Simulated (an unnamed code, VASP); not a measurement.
## One calculation of Pd, two programs

File INCAR:

```
PREC = Accurate
ENCUT = 500
EDIFF = 1E-6
ISMEAR = -1
SIGMA = 0.1
LREAL = False
LASPH = True
NELM = 120
ALGO = Normal
ISIF = 2
LWAVE = False
LCHARG = True
GGA = RE
LELF = True
LVHAR = True
NBANDS = 17
GGA_COMPAT = False
```

Contents of KPOINTS:

```
Automatic mesh
0
Gamma
  14 14 13
```

The input POSCAR:

```
Pd
1.0
   -3.0342550127      3.4564648160      1.3771101581
    3.4564648160     -3.0342550127      1.3771101581
    1.9676805709      1.9676805709     -0.6038321301
Pd
2
Direct
    0.0081398460      0.9918601540      1.0000000000
    0.7418601540      0.2581398460      0.5000000000
```

Input for the unnamed code:

```yaml
crystal:
  lattice:
    - [-3.0342550127, 3.456464816, 1.3771101581]
    - [3.456464816, -3.0342550127, 1.3771101581]
    - [1.9676805709, 1.9676805709, -0.6038321301]
  atoms:
    - { symbol: Pd, position: [0.008139846, 0.991860154, 1.0] }
    - { symbol: Pd, position: [0.741860154, 0.258139846, 0.5] }
hamiltonian:
  xc: revpbe
  pseudopotentials:
    kind: paw
    paw:
      Pd: "pseudopotentials/Pd.paw"
basis:
  ecutwfc: 420
  fft_grid_basis: typed
kpoints:
  mp_grid: { grid: [14, 14, 13], shift: [0, 0, 0] }
magnetization:
  spin_polarized: false
scf:
  occupations: { method: fermi_dirac, width: 0.1 }
  lower_state_search: "off"
output:
  stress: true
  write_density: true
  write_potential: true
  elf: true
  volumetric_format: npy
```

Alike in both runs: task single point; functional revPBE; k mesh 14 × 14 × 13; occupations fermi-dirac, width 0.1 eV; no spin polarisation.

```csv
,VASP,unnamed code
version,VASP 6.6.1,unnamed code
potentials or method,"VASP PAW PBE potentials, release 64 (Pd)","plane waves (420 eV) with PAW, scalar-relativistic"
plane-wave cutoff (eV),500,420
valence electrons in the cell,20,36
```

The unnamed code gave:

| Quantity | Value |
| --- | --- |
| pressure (GPa) | -11.3 |
| traceless stress, the component that is largest in VASP (GPa) | 0.68 |

Estimate VASP's values.

pressure (GPa): -11.4; traceless stress, the component that is largest in VASP (GPa): 0.69.

VASP's potentials were made for PBE, not for revPBE. VASP's potentials hold 20 valence electrons a cell and the unnamed code's 36, so a difference there can come from the potentials and not from the codes.
